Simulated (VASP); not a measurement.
Input of a VASP 6.6.1 run:

The input INCAR:

```
ALGO = Normal
EDIFF = 1E-6
ENCUT = 520
GGA = PS
ISIF = 2
ISMEAR = -1
ISPIN = 2
LASPH = T
LCHARG = F
LMAXMIX = 4
LORBIT = 11
LREAL = Auto
LWAVE = F
MAGMOM = 0 0 0 0 3.5 3.5 3.5 3.5 3.5 0 0 0 0 0 0 0 0 0 0 0 0 0 0
NBANDS = 110
NELECT = 178.0
NELM = 150
PREC = Accurate
SIGMA = 0.05
```

The input KPOINTS:

```
k-points
0
Gamma
  2 2 1
```

POSCAR

```
Li4Mn5Sn2O12
1.0
    2.7086270000     -4.6622240000      0.0000000000
    2.7086270000      4.6622240000      0.0000000000
   -1.7435060000      0.0000000000     10.1124760000
Li Mn Sn O
4 5 2 12
Direct
    0.7553274576      0.9667930586      0.7341426571
    0.7715963922      0.6214534561      0.2542305168
    0.1710779452      0.3225507187      0.2522824282
    0.8482097615      0.0059722371      0.4924906620
    0.0152449295      0.9684166347      0.0058343773
    0.4921242632      0.0250295891      0.2411674450
    1.0534777014      0.5384445327      0.7325604530
    0.3323150571      0.6114307752     -0.0110952056
    0.5514657509      0.4055482661      0.5295043469
    0.2566573310      0.7761518898      0.4910765672
    0.6232627634      0.2396904597     -0.0475946741
    0.2327508970      0.0800126330      0.3788686371
    0.9207465828      0.7765450172      0.6150422508
    0.1844816275      0.8619051061      0.8931838256
    0.1421617380      0.7298426388      0.1368705350
    0.5561087141      0.7903316943      0.3675954336
    0.2443888303      0.4716408885      0.6155169120
    0.6125327767      0.7691747571      0.8787066590
    0.4462696305      0.3944059705      0.1100521771
    0.8591051756      0.4296749294      0.4063792092
    0.6059254851      0.0877822127      0.6138753753
    0.0185941431      0.2812370363      0.8583456712
    0.7654893785      1.0484659150      0.1129495882
```

Potentials or basis: VASP PAW PBE potentials, release 64 (Li_sv, Mn_pv, Sn_d, O).

Run with:

```console
$ cat potpaw_PBE.64/Li_sv/POTCAR potpaw_PBE.64/Mn_pv/POTCAR potpaw_PBE.64/Sn_d/POTCAR potpaw_PBE.64/O/POTCAR > POTCAR
$ mpirun -np 1 vasp_std > vasp.out
```

Question: What does it give for the net moment?

Answer: 13.35 μB per cell.

Question: Predict the largest force.

Answer: 2.827 eV/Å.

Question: What does it give for the site moments?

Answer: Li -0.00, +0.00 (each value once); Mn +3.65, +3.98, +3.79, -3.58, +4.09; Sn +0.04, +0.00; O +0.05, +0.04, +0.02, +0.10, -0.00, +0.03, +0.11, +0.00 (each value once) μB.

Forces in eV/Å, atoms in the order of the input:
```
Li  -0.451 -1.245  0.196
Li   0.431  0.173  0.134
Li   0.067  0.333 -0.022
Li   1.360  0.088  0.564
Mn  -1.596  2.128  0.914
Mn   0.264 -0.072  0.605
Mn  -0.261  1.941  1.887
Mn   0.213  0.356  0.546
Mn   0.842 -0.272 -0.407
Sn  -1.333  0.553 -0.462
Sn   0.708 -0.252 -0.183
O    0.531 -0.195  0.523
O   -0.492 -1.285  0.318
O   -0.131 -1.558 -1.164
O   -0.036  0.292 -0.980
O   -1.825 -0.014 -0.433
O    1.085 -1.828 -1.864
O    0.047 -0.493  0.753
O   -1.207  0.079  0.144
O   -0.195  0.155 -1.476
O    0.436  1.341 -0.211
O    1.072 -0.330  0.177
O    0.470  0.104  0.443
```

Caveat: the k points lie up to 0.68 Å⁻¹ apart; the cell carries a net charge on a neutralising background, which shifts energy and pressure; the atoms stand as in a frame of molecular dynamics; the PAW data sets were made with another functional, which shifts forces and pressure a little; the run started ferromagnetic, and an antiferromagnetic order may lie lower in energy.

The PBEsol single point behind this (23 atoms in its input) needed 14 min (wall time) on one MPI rank of Intel Xeon Platinum 8488C (Sapphire Rapids). The host was shared with other jobs.
